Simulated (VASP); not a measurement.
**BeSb: single point with PBE**

BeSb:

```
Be Sb
1.0
     3.14531    0.00000    0.00000
    -1.57266    2.72392    0.00000
     0.00000    0.00000    4.32024
Be Sb
1 1
Cartesian
  1.5727 0.9080 2.1601
  0.0000 0.0000 0.0000
```

The cell was generated, and may not be a known phase.

```yaml
Program: VASP 6.6.1
Task: single point
Functional: PBE
Potentials_or_basis: VASP PAW PBE potentials, release 64 (Be, Sb)
Cutoff: 600 eV
k_mesh: 6 × 6 × 4
Occupations: gaussian, width 0.1 eV
Spin: no spin polarisation
```

* Pressure: 3.1 GPa
* Band gap on the k mesh: zero (an odd number of electrons rules out a gap without spin polarisation)

Stress tensor (GPa, compression positive):
```
 8.07  0.00  0.00
 0.00  8.07  0.00
 0.00  0.00 -6.94
```

Levels at points of the mesh, in eV from the Fermi level:
| k point | band 1 | band 2 | band 3 | band 4 | band 5 | band 6 | band 7 | band 8 |
| --- | --- | --- | --- | --- | --- | --- | --- | --- |
| (0.00, 0.00, 0.00) | -13.18 | -4.65 | -2.28 | 4.90 | 4.90 | 7.41 | 7.41 | 9.76 |
| (0.50, 0.00, 0.00) | -9.00 | -6.64 | -0.63 | 1.09 | 1.10 | 2.03 | 2.33 | 5.44 |
| (0.00, 0.00, 0.50) | -12.65 | -7.88 | 4.91 | 6.09 | 6.15 | 6.15 | 6.58 | 6.58 |
| (0.50, 0.00, 0.50) | -8.33 | -6.04 | -4.21 | -1.97 | 2.35 | 4.30 | 5.22 | 7.12 |

It took 13 s on 1 thread of Intel(R) Xeon(R) Processor (Emerald Rapids), with other jobs on the host, peak memory 0.17 GiB.

Caveat: the k points lie up to 0.38 Å⁻¹ apart, too coarse for converged energies and pressures of a metal; spin-orbit coupling is left out, which moves the levels of the heavy elements; an odd number of electrons without spin polarisation forces a metal; a magnetic or distorted state may lie lower.
